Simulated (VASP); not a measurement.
Sb2Te4O: single point with PBE

Crystal: Sb2Te4O.

```
Sb Te O
1.0
     6.39384    0.00000    0.00000
    -3.19692    5.53723    0.00000
     0.00000    0.00000   10.24853
Sb Te O
2 4 1
Direct
  0.00000 0.00000 0.30623
  0.00000 0.00000 0.69377
  0.50000 0.00000 0.00000
  0.00000 0.50000 0.00000
  0.50000 0.50000 0.00000
  0.00000 0.00000 0.00000
  0.00000 0.00000 0.50000
```

The cell was generated, and may not be a known phase.

| Quantity | Value |
| --- | --- |
| Program | VASP 6.6.1 |
| Task | single point |
| Functional | PBE |
| Potentials or basis | VASP PAW PBE potentials, release 64 (Sb, Te, O) |
| Cutoff | 600 eV |
| k mesh | 3 × 3 × 2 |
| Occupations | gaussian, width 0.15 eV |
| Spin | no spin polarisation |
| Dipole correction | no |
| Further INCAR settings | ALGO = Normal; EDIFF = 1e-06; NBANDS = 29 |

```
Pressure               : 0.0 GPa
Largest force          : 0.009 eV/Å
Band gap on the k mesh : zero (bands 20 and 21 overlap by 0.71 eV)
```

Forces on the atoms (eV/Å):
```
Sb   0.000  0.000 -0.009
Sb   0.000  0.000  0.009
Te   0.000  0.000  0.000
Te   0.000  0.000  0.000
Te   0.000  0.000  0.000
Te   0.000  0.000  0.000
O    0.000  0.000  0.000
```

Stress tensor (GPa, compression positive):
```
-0.08  0.00  0.00
 0.00 -0.08  0.00
 0.00  0.00  0.05
```

Levels at points of the mesh, in eV from the Fermi level:
```
           k point  band 15  band 16  band 17  band 18  band 19  band 20  band 21  band 22  band 23  band 24
(0.00, 0.00, 0.00)    -0.50    -0.37    -0.37    -0.33    -0.33     0.59     0.59     1.52     1.52     1.53
(0.00, 0.00, 0.50)    -1.28    -0.37    -0.37    -0.12    -0.12     0.35     0.35     1.49     1.49     1.53
```

Wall time 2.1 min on 1 thread of Intel(R) Xeon(R) Processor (Emerald Rapids) (shared host), peak memory 0.58 GiB.

Caveat: the k points lie up to 0.38 Å⁻¹ apart, too coarse for converged energies and pressures of a metal; spin-orbit coupling is left out, which moves the levels of the heavy elements.
